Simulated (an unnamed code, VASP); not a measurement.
AlNi2: VASP beside the unnamed code

```
Al Ni
1.0
     3.97400    0.00000    0.00000
    -1.98700    3.44159    0.00000
     0.00000    0.00000    4.90426
Al Ni
2 4
Cartesian
  0.0000 2.2944 0.9312
  1.9870 1.1472 3.9731
  0.0000 2.2944 3.3600
  1.9870 1.1472 1.5443
  0.0000 0.0000 2.4521
  0.0000 0.0000 0.0000
```

Alike in both runs: task single point; functional r2SCAN; k mesh 6 × 6 × 6; occupations gaussian, width 0.1 eV; no spin polarisation.

|  | VASP | unnamed code |
| --- | --- | --- |
| version | VASP 6.6.1 | unnamed code |
| potentials or method | VASP PAW PBE potentials, release 64 (Al, Ni) | scalar-relativistic, plane waves, PAW |
| plane-wave cutoff (eV) | 520 | 500 |
| valence electrons in the cell | 46 | 78 |

VASP gave:

| Quantity | Value |
| --- | --- |
| gap on the k mesh at the Fermi level (eV) | none |
| pressure (GPa) | 0.7 |
| traceless stress, the component that is largest in VASP (GPa) | 0.17 |
| rms of the force components (eV/Å) | 0.004 |

Question: What did the unnamed code give for the same quantities?

Answer: gap on the k mesh at the Fermi level (eV): none; pressure (GPa): 0.7; traceless stress, the component that is largest in VASP (GPa): 0.17; rms of the force components (eV/Å): 0.007.

VASP's potentials were made for PBE, not for r2SCAN. Atom by atom the forces differ by 0.003 eV/Å (rms over components). A gap of «none» marks a metal or a gap that the smearing closes. VASP's potentials hold 46 valence electrons a cell and the unnamed code's 78, so a difference there can come from the potentials and not from the codes.

Cost of the runs:

|  | VASP | unnamed code |
| --- | --- | --- |
| wall time | not given | 14 s |
| run on | 1 core | 1 thread |
| processor | Intel Xeon 8259CL | Intel Xeon Platinum 8488C (Sapphire Rapids) |
| launch command | `mpirun -np 1 vasp_std > vasp.out` | `dft run input.yaml --threads 1 --pin off --max-ram 2560MiB --backend cpu --events-out ev --progress --plain --runs-dir out` |

Each time is that of a single run on a host shared with other jobs, which can slow it. A run may also have computed things that aren't shown. The unnamed code was a development build. These times show the scale of the cost.
